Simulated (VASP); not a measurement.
# InAs in VASP: further runs

InAs is run at these levels: PBE+D3(BJ); tasks: single point.

All numbers are computed with VASP 6.6.1; they aren't measurements. Logs are shortened: lines on timing, memory, paths and dates and some standing lists are left out, and cuts for length are marked.

## 1. The cell of the first run

The cell holds a slab with vacuum, 2 atoms: a = 4.286 Å, b = 4.286 Å, c = 28.000 Å, α = 90.00°, β = 90.00°, γ = 120.00°.

## 2. Single point, PBE+D3(BJ)

Input file INCAR:

```
PREC     = Accurate       # precision mode
ENCUT    = 400            # plane-wave cutoff, eV
EDIFF    = 1E-6           # SCF threshold, eV
ISMEAR   = 0              # smearing method
SIGMA    = 0.01           # smearing width, eV
LREAL    = F              # projectors in reciprocal space
LASPH    = T              # aspherical terms in the spheres
NELM     = 120            # most SCF steps
ALGO     = Normal         # electronic algorithm
ISIF     = 2              # what is computed and relaxed
LWAVE    = F              # write WAVECAR
LCHARG   = T              # write CHGCAR
LDIPOL   = T            
IDIPOL   = 3            
DIPOL    = 0.5 0.5 0.500
GGA      = PE             # functional
IVDW     = 12             # dispersion correction
LELF     = T              # ELF
LVHAR    = T            
LVACPOTAV= T            
NBANDS   = 16             # bands
GGA_COMPAT= F            
NELMDL   = -8
```

Input file KPOINTS:

```
regular mesh
0
Gamma
  9 9 1
```

Input file POSCAR:

```
InAs
1.0
    4.2860000000      0.0000000000      0.0000000000
   -2.1430000000      3.7117848806      0.0000000000
    0.0000000000      0.0000000000     28.0000000000
In As
1 1
Direct
    0.3333333333      0.6666666667      0.5000000000
    0.6666666667      0.3333333333      0.5000000000
```

Potentials or basis: VASP PAW PBE potentials, release 64 (In_d, As).

The run is started by

```sh
$ cat potpaw_PBE.64/In_d/POTCAR potpaw_PBE.64/As/POTCAR > POTCAR
$ mpirun -np 1 vasp_std > vasp.out
```

OUTCAR:

```text
PREC = Accurate
   ENCUT = 400
   EDIFF = 1E-6
   ISMEAR = 0
   LREAL = F
   LASPH = T
   NELM = 120
   ISIF = 2
   GGA = PE
   IVDW = 12
   NELMDL = -8
 IVDW          = 12

 ion  position               nearest neighbor table
   1  0.333  0.667  0.500-   2 2.47   2 2.47   2 2.47
   2  0.667  0.333  0.500-   1 2.47   1 2.47   1 2.47

  LATTYP: Found a hexagonal cell.
 ALAT       =     4.2860000000
 C/A-ratio  =     6.5328978068

  Lattice vectors:

 A1 = (   4.2860000000,   0.0000000000,   0.0000000000)
 A2 = (  -2.1430000000,   3.7117848806,   0.0000000000)
 A3 = (   0.0000000000,   0.0000000000,  28.0000000000)

Analysis of symmetry for initial positions (statically):
=====================================================================
 Subroutine PRICEL returns:
 Original cell was already a primitive cell.

 Routine SETGRP: Setting up the symmetry group for a
 hexagonal supercell.

 Subroutine GETGRP returns: Found 12 space group operations
 (whereof 12 operations were pure point group operations)
 out of a pool of 24 trial point group operations.

The static configuration has the point symmetry D_3h.

Analysis of symmetry for dynamics (positions and initial velocities):
=====================================================================
 Subroutine PRICEL returns:
 Original cell was already a primitive cell.

 Routine SETGRP: Setting up the symmetry group for a
 hexagonal supercell.

 Subroutine GETGRP returns: Found 12 space group operations
 (whereof 12 operations were pure point group operations)
 out of a pool of 24 trial point group operations.

The dynamic configuration has the point symmetry D_3h.

 Subroutine INISYM returns: Found 12 space group operations
 (whereof 12 operations are pure point group operations),
 and found     1 'primitive' translations

----------------------------------------------------------------------------------------

                                     Primitive cell

  volume of cell :     445.4439

  direct lattice vectors                    reciprocal lattice vectors
     4.286000000  0.000000000  0.000000000     0.233317779  0.134706082  0.000000000
    -2.143000000  3.711784881  0.000000000     0.000000000  0.269412165  0.000000000
     0.000000000  0.000000000 28.000000000     0.000000000  0.000000000  0.035714286

  length of vectors
     4.286000000  4.286000000 28.000000000     0.269412165  0.269412165  0.035714286

  position of ions in fractional coordinates (direct lattice)
     0.333333333  0.666666667  0.500000000
     0.666666667  0.333333333  0.500000000

  ion indices of the primitive-cell ions
   primitive index   ion index
                 1           1
                 2           2

----------------------------------------------------------------------------------------

 KPOINTS: regular mesh

Automatic generation of k-mesh.
 Grid dimensions read from file:
 generate k-points for:    9    9    1

 Generating k-lattice:

  Cartesian coordinates                     Fractional coordinates (reciprocal lattice)
     0.025924198  0.014967342  0.000000000     0.111111111  0.000000000  0.000000000
     0.000000000  0.029934685  0.000000000     0.000000000  0.111111111  0.000000000
     0.000000000  0.000000000  0.035714286     0.000000000  0.000000000  1.000000000

  Length of vectors
     0.029934685  0.029934685  0.035714286

  Shift w.r.t. Gamma in fractional coordinates (k-lattice)
     0.000000000  0.000000000  0.000000000

 Subroutine IBZKPT returns following result:
 ===========================================

 Found     12 irreducible k-points:

 Following reciprocal coordinates:
            Coordinates               Weight
  0.000000  0.000000  0.000000      1.000000
  0.111111 -0.000000  0.000000      6.000000
  0.222222  0.000000  0.000000      6.000000
  0.333333  0.000000  0.000000      6.000000
  0.444444  0.000000  0.000000      6.000000
  0.111111  0.111111  0.000000      6.000000
  0.222222  0.111111  0.000000     12.000000
  0.333333  0.111111  0.000000     12.000000
  0.444444  0.111111  0.000000      6.000000
  0.222222  0.222222  0.000000      6.000000
  0.333333  0.222222  0.000000     12.000000
  0.333333  0.333333  0.000000      2.000000
   k-points           NKPTS =     12   k-points in BZ     NKDIM =     12   number of bands    NBANDS=     16
   number of dos      NEDOS =    301   number of ions     NIONS =      2
   total plane-waves  NPLWV = 150528
   dimension x,y,z NGX =    28 NGY =   28 NGZ =  192
   dimension x,y,z NGXF=    56 NGYF=   56 NGZF=  384
   ions per type =               1   1
   NGX,Y,Z   is equivalent  to a cutoff of  10.86, 10.86, 11.40 a.u.
   NGXF,Y,Z  is equivalent  to a cutoff of  21.72, 21.72, 22.80 a.u.
 SYSTEM =  unknown system
   PREC   = accura    normal or accurate (medium, high low for compatibility)
   ISTART =      0    job   : 0-new  1-cont  2-samecut
   ICHARG =      2    charge: 1-file 2-atom 10-const
   ISPIN  =      1    spin polarized calculation?
   LNONCOLLINEAR =      F non collinear calculations
   LSORBIT =      F    spin-orbit coupling
   LASPH  =      T    aspherical Exc in radial PAW
   ENCUT  =  400.0 eV  29.40 Ry    5.42 a.u.   6.99  6.99 45.66*2*pi/ulx,y,z
   NELM   =    120;   NELMIN=  2; NELMDL= -8     # of ELM steps
   EDIFF  = 0.1E-05   stopping-criterion for ELM
   LREAL  =      F    real-space projection
   EDIFFG = 0.1E-04   stopping-criterion for IOM
   NSW    =      0    number of steps for IOM
   IBRION =     -1    ionic relax: 0-MD 1-quasi-New 2-CG
   NFREE  =      0    steps in history (QN), initial steepest desc. (CG)
   ISIF   =      2    stress and relaxation
   ISYM   =      2    0-nonsym 1-usesym 2-fastsym
   POTIM  = 0.5000    time-step for ionic-motion
   TEBEG  =    0.0;   TEEND  =   0.0 temperature during run
   PSTRESS=    0.0 pullay stress
   NELECT =      18.0000    total number of electrons
   NUPDOWN=      -1.0000    fix difference up-down
   EMIN   =  10.00;   EMAX   =-10.00  energy-range for DOS
   EFERMI =   0.00;   METHOD = LEGACY
   ISMEAR =     0;   SIGMA  =   0.01  broadening in eV -4-tet -1-fermi 0-gaus
   EFERMI_NEDOS =   21; number of points for ismear=-14 and -15
   IALGO  =     38    algorithm
   IMIX   =      4    mixing-type and parameters
     AMIX     =   0.40;   BMIX     =  1.00
     AMIX_MAG =   1.60;   BMIX_MAG =  1.00
  volume/ion in A,a.u.               =     222.72      1503.00
  Fermi-wavevector in a.u.,A,eV,Ry     =   0.561782  1.061614  4.293989  0.315599
  Thomas-Fermi vector in A             =   1.598225
   LORBIT       =      0    0 simple, 1 ext, 2 COOP (PROOUT), +10 PAW based schemes
   GGA     = PE    functional components
   LHFCALC =     F    Hartree Fock is set to
   AEXX    =    0.0000 exact exchange contribution
   IVDW    =    12    specifies the selected vdW correction
   LEPSILON=     F    determine dielectric tensor
   LRPA    =     F    only Hartree local field effects (RPA)
 non-spin polarized calculation
 Gauss-broadening in eV      SIGMA  =   0.01
  energy-cutoff  :      400.00
  volume of cell :      445.44
 maximum number of plane-waves:      8149
 NGX is ok and might be reduce to    28
   NGX = 13   NGY = 13   NGZ = 91

 number of electron      17.9999986 magnetization

 dipolmoment           0.000000      0.000000      0.000000 electrons x Angstroem

 Free energy of the ion-electron system (eV)
  ---------------------------------------------------
  ext. energy  EPLUGINS =         0.00000000
  ---------------------------------------------------
  free energy    TOTEN  =        -6.68705700 eV

  energy without entropy =       -6.68689752  energy(sigma->0) =       -6.68697726

 E-fermi :  -3.8215     XC(G=0):  -1.5640

 val. band max:       -3.8278527400   @ k =   0.3333   0.3333   0.0000
 cond. band min:      -3.8192188003   @ k =   0.0000   0.0000   0.0000
 fundamental gap:      0.0086339397
 Fermi energy:        -3.8215351011

 k-point     1 :       0.0000    0.0000    0.0000
  band No.  band energies     occupation
      1     -18.5289      2.00000
      2     -18.3909      2.00000
      3     -18.3909      2.00000
      4     -18.2343      2.00000
      5     -18.2343      2.00000
      6     -14.7947      2.00000
[... 8 lines left out ...]
     15       1.1862      0.00000
     16       1.4988      0.00000

 k-point     2 :       0.1111   -0.0000    0.0000
  band No.  band energies     occupation
      1     -18.5271      2.00000
      2     -18.3865      2.00000
      3     -18.3807      2.00000
      4     -18.2375      2.00000
      5     -18.2349      2.00000
      6     -14.7008      2.00000
[... 8 lines left out ...]
     15       1.3225      0.00000
     16       1.5495      0.00000

 k-point     3 :       0.2222    0.0000    0.0000
  band No.  band energies     occupation
      1     -18.5282      2.00000
      2     -18.3707      2.00000
      3     -18.3548      2.00000
      4     -18.2456      2.00000
      5     -18.2362      2.00000
      6     -14.4313      2.00000
[... 8 lines left out ...]
     15       1.7357      0.00000
     16       2.2083      0.00000

 k-point     4 :       0.3333    0.0000    0.0000
  band No.  band energies     occupation
      1     -18.5360      2.00000
      2     -18.3473      2.00000
      3     -18.3249      2.00000
      4     -18.2546      2.00000
      5     -18.2377      2.00000
      6     -14.0432      2.00000
[... 8 lines left out ...]
     15       2.7450      0.00000
     16       2.8123      0.00000
[... 96 lines left out ...]
 k-point    10 :       0.2222    0.2222    0.0000
  band No.  band energies     occupation
      1     -18.5253      2.00000
      2     -18.3563      2.00000
      3     -18.3085      2.00000
      4     -18.2558      2.00000
      5     -18.2411      2.00000
      6     -13.8384      2.00000
[... 8 lines left out ...]
     15       2.8007      0.00000
     16       2.9227      0.00000

 k-point    11 :       0.3333    0.2222    0.0000
  band No.  band energies     occupation
      1     -18.5227      2.00000
      2     -18.3451      2.00000
      3     -18.3012      2.00000
      4     -18.2586      2.00000
      5     -18.2435      2.00000
      6     -13.5534      2.00000
[... 8 lines left out ...]
     15       3.5997      0.00000
     16       3.7227      0.00000

 k-point    12 :       0.3333    0.3333    0.0000
  band No.  band energies     occupation
      1     -18.5158      2.00000
      2     -18.3450      2.00000
      3     -18.3016      2.00000
      4     -18.2581      2.00000
      5     -18.2459      2.00000
      6     -13.4442      2.00000
[... 8 lines left out ...]
     15       3.4507      0.00000
     16       3.9160      0.00000

------------------------ aborting loop because EDIFF is reached ----------------------------------------

 Edisp (eV)   -0.27612

 E8    (eV) :    -0.1362

  FORCE on cell =-STRESS in cart. coord.  units (eV):
  Direction    XX          YY          ZZ          XY          YZ          ZX
  --------------------------------------------------------------------------------------
  -------------------------------------------------------------------------------------
  Total       2.43748     2.43748    -0.02151     0.00000     0.00000     0.00000
  in kB       8.76717     8.76717    -0.07738     0.00000     0.00000     0.00000
  external pressure =        5.82 kB  Pullay stress =        0.00 kB

 VOLUME and BASIS-vectors are now :
 -----------------------------------------------------------------------------
  energy-cutoff  :      400.00
  volume of cell :      445.44
      direct lattice vectors                 reciprocal lattice vectors
     4.286000000  0.000000000  0.000000000     0.233317779  0.134706082  0.000000000
    -2.143000000  3.711784881  0.000000000     0.000000000  0.269412165  0.000000000
     0.000000000  0.000000000 28.000000000     0.000000000  0.000000000  0.035714286

 POSITION                                       TOTAL-FORCE (eV/Angst)
 -----------------------------------------------------------------------------------
     -0.00000      2.47452     14.00000        -0.000000      0.000000      0.000000
      2.14300      1.23726     14.00000         0.000000      0.000000      0.000000
 -----------------------------------------------------------------------------------
    total drift:                               -0.000002      0.000001     -0.000000

  FREE ENERGIE OF THE ION-ELECTRON SYSTEM (eV)
  ---------------------------------------------------
  free  energy   TOTEN  =        -6.9631719997 eV

  energy  without entropy=       -6.9630125239  energy(sigma->0) =       -6.96309226

 vacuum level on the upper side and lower side of the slab         1.153         1.153
```

It took 74 s on 1 thread of Intel Xeon 6975P-C (Granite Rapids), shared host; peak memory 0.4 GiB.

Results:

```
Free energy                : -6.9632 eV
Dispersion energy per atom : -0.138 eV
```

Levels at points of the mesh, in eV from the Fermi level:
| k point | band 5 | band 6 | band 7 | band 8 | band 9 | band 10 | band 11 | band 12 | band 13 | band 14 |
| --- | --- | --- | --- | --- | --- | --- | --- | --- | --- | --- |
| (0.00, 0.00, 0.00) | -14.41 | -10.97 | -1.87 | -0.58 | -0.58 | 0.00 | 4.05 | 4.57 | 4.66 | 4.66 |

Caveat: spin-orbit coupling is left out, which moves the levels of the heavy elements.

[end of part 1 of 2]
